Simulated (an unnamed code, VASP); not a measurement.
This is a calculation of AgI for VASP 6.6.1.

The input INCAR:

```
PREC = Accurate
ENCUT = 500
EDIFF = 1E-6
ISMEAR = -1
SIGMA = 0.05
LREAL = F
LASPH = T
NELM = 120
ALGO = Normal
ISIF = 2
LWAVE = F
LCHARG = F
NBANDS = 26
GGA_COMPAT = F
```

The input KPOINTS:

```
regular mesh
0
Gamma
  7 7 4
```

The input POSCAR:

```
AgI
1.0
    4.6504016635      0.0000000000      0.0000000000
   -2.3252008318      4.0273659785      0.0000000000
    0.0000000000      0.0000000000      7.6189587167
I Ag
2 2
Direct
    0.3333333333      0.6666666667      0.5000000000
    0.6666666667      0.3333333333      0.0000000000
    0.3333333333      0.6666666667      0.1300000000
    0.6666666667      0.3333333333      0.6300000000
```

Potentials or basis: VASP PAW LDA potentials, release 64 (I, Ag).

Command:

```sh
$ cat potpaw_LDA.64/I/POTCAR potpaw_LDA.64/Ag/POTCAR > POTCAR
$ mpirun -np 1 vasp_std > vasp.out
```

Problem. Translate it to the unnamed code. Potentials there: all-electron LAPW, scalar-relativistic.

Solution. As run (the cutoff follows the program's own potentials):

Contents of input.yaml:

```yaml
crystal:
  lattice:
    - [4.6504016635, 0.0, 0.0]
    - [-2.3252008318, 4.0273659785, 0.0]
    - [0.0, 0.0, 7.6189587167]
  atoms:
    - { symbol: I, position: [0.3333333333, 0.6666666667, 0.5] }
    - { symbol: I, position: [0.6666666667, 0.3333333333, 0.0] }
    - { symbol: Ag, position: [0.3333333333, 0.6666666667, 0.13] }
    - { symbol: Ag, position: [0.6666666667, 0.3333333333, 0.63] }
kpoints:
  mp_grid: { grid: [7, 7, 4] }
scf:
  occupations: { method: fermi_dirac, width: 0.05 }
hamiltonian:
  xc: lda
  pseudopotentials: { kind: all_electron, lapw: { basis_error: 0.002 } }
output:
  forces: true
  stress: true
  eigenvalues: true
```

Potentials or basis: all-electron LAPW, scalar-relativistic.

The run is started by

```console
$ dft run input.yaml --threads 2 --pin off --max-ram 6144MiB --backend cpu --events-out ev --progress --plain --runs-dir out
```

Both were run:

|  | VASP | unnamed code | unnamed code less VASP |
| --- | --- | --- | --- |
| gap on the k mesh at the Fermi level (eV) | 1.12 | 1.09 | -0.035 |
| least direct gap on the mesh (eV) | 1.12 | 1.09 | -0.035 |
| pressure (GPa) | -3.4 | -3.4 | +0.01 |
| traceless stress, the component that is largest in VASP (GPa) | 0.15 | 0.15 | -0.003 |
| rms of the force components (eV/Å) | 0.037 | 0.037 | -0.0002 |

LDA's correlation is that of Perdew and Zunger in VASP and of Perdew and Wang (1992) in the unnamed code. Atom by atom the forces differ by 0.000 eV/Å (rms over components). The unnamed code ran all-electron here, and VASP with PAW potentials.

Spin-orbit coupling is off throughout.

Time and hardware:

|  | VASP | unnamed code |
| --- | --- | --- |
| wall time | not given | 31 s |
| run on | 1 core | 2 threads |
| processor | Intel Xeon 8259CL | Arm Neoverse V2 |
| launch command | `mpirun -np 1 vasp_std > vasp.out` | `dft run input.yaml --threads 2 --pin off --max-ram 6144MiB --backend cpu --events-out ev --progress --plain --runs-dir out` |

Each time is that of a single run on a host shared with other jobs, which can slow it. A time includes anything else that the run computed. The unnamed code was a development build.
